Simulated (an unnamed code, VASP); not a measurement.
## PbO: VASP beside the unnamed code

POSCAR

```
PbO
1.0
    3.9900000000      0.0000000000      0.0000000000
    0.0000000000      3.9900000000      0.0000000000
    0.0000000000      0.0000000000      5.0100000000
Pb O
2 2
Direct
    0.5000000000      0.0000000000      0.7600000000
    0.0000000000      0.5000000000      0.2400000000
    0.5000000000      0.5000000000      0.0000000000
    0.0000000000      0.0000000000      0.0000000000
```

Contents of INCAR.step1:

```
SYSTEM = PbO
  PREC = Accurate
  ENCUT = 580
  EDIFF = 1E-5
  ISMEAR = -1
  SIGMA = 0.05
  LREAL = .False.
  LASPH = .True.
  NELM = 120
  ALGO = Normal
  ISIF = 2
  LWAVE = .True.
  LCHARG = .False.
  NBANDS = 28
  GGA = PE
  GGA_COMPAT = .False.
```

Contents of INCAR.step2:

```
SYSTEM = PbO
  PREC = Accurate
  ENCUT = 580
  EDIFF = 1E-6
  ISMEAR = -1
  SIGMA = 0.05
  LREAL = .False.
  LASPH = .True.
  NELM = 120
  ALGO = Normal
  ISIF = 2
  LWAVE = .False.
  LCHARG = .False.
  METAGGA = R2SCAN
  LHFCALC = .True.
  AEXX = 0.15
  LMIXTAU = .True.
  PRECFOCK = Normal
  NBANDS = 28
  ISTART = 1
  GGA_COMPAT = .False.
```

Contents of KPOINTS:

```
Automatic mesh
0
Gamma
  4 4 3
  0 0 0
```

The input input.yaml:

```yaml
crystal:
  lattice:
    - [3.99, 0.0, 0.0]
    - [0.0, 3.99, 0.0]
    - [0.0, 0.0, 5.01]
  atoms:
    - { symbol: Pb, position: [0.5, 0.0, 0.76] }
    - { symbol: Pb, position: [0.0, 0.5, 0.24] }
    - { symbol: O, position: [0.5, 0.5, 0.0] }
    - { symbol: O, position: [0.0, 0.0, 0.0] }
hamiltonian:
  xc: { exchange: r2scan, correlation: r2scan, exx: { coeff: 0.15 } }
  pseudopotentials: { kind: paw }
kpoints:
  mp_grid: { grid: [4, 4, 3] }
scf:
  occupations: { method: fermi_dirac, width: 0.05 }
output:
  forces: true
  stress: true
  eigenvalues: true
```

Alike in both runs: task single point; functional r2SCAN-based global hybrid with a share of 0.15 of exact exchange; k mesh 4 × 4 × 3; occupations fermi-dirac, width 0.05 eV; no spin polarisation.

|  | VASP | unnamed code |
| --- | --- | --- |
| version | VASP 6.6.1 | unnamed code |
| potentials or method | VASP PAW PBE potentials, release 64 (Pb_d, O) | unnamed-code PAW |
| plane-wave cutoff (eV) | 580 | 500 |
| valence electrons in the cell | 40 | 40 |

|  | VASP | unnamed code | unnamed code less VASP |
| --- | --- | --- | --- |
| gap on the k mesh at the Fermi level (eV) | 2.22 | 2.20 | -0.021 |
| least direct gap on the mesh (eV) | 3.54 | 3.53 | -0.009 |
| pressure (GPa) | -1.4 | -1.8 | -0.34 |
| traceless stress, the component that is largest in VASP (GPa) | -0.06 | 0.02 | +0.082 |
| rms of the force components (eV/Å) | 0.234 | 0.277 | +0.0428 |

VASP's potentials were made for PBE, not for r2SCAN-based global hybrid. Atom by atom the forces differ by 0.043 eV/Å (rms over components).

Spin-orbit coupling is off throughout. Noted on the unnamed code's run: odd divisions of the mesh miss points on the zone boundary, where band edges often lie, so the gap on the mesh can be too wide.

Run times:

- unnamed code: 48 s of wall time on 2 threads of an AMD EPYC 7R43 (Zen 3), started by `dft run input.yaml --threads 2 --pin off --max-ram 5632MiB --backend cpu --events-out ev --progress --plain --runs-dir out`.

Each time is that of a single run on a shared host, so it is rough. A time includes anything else that the run computed. The unnamed code was a development build.
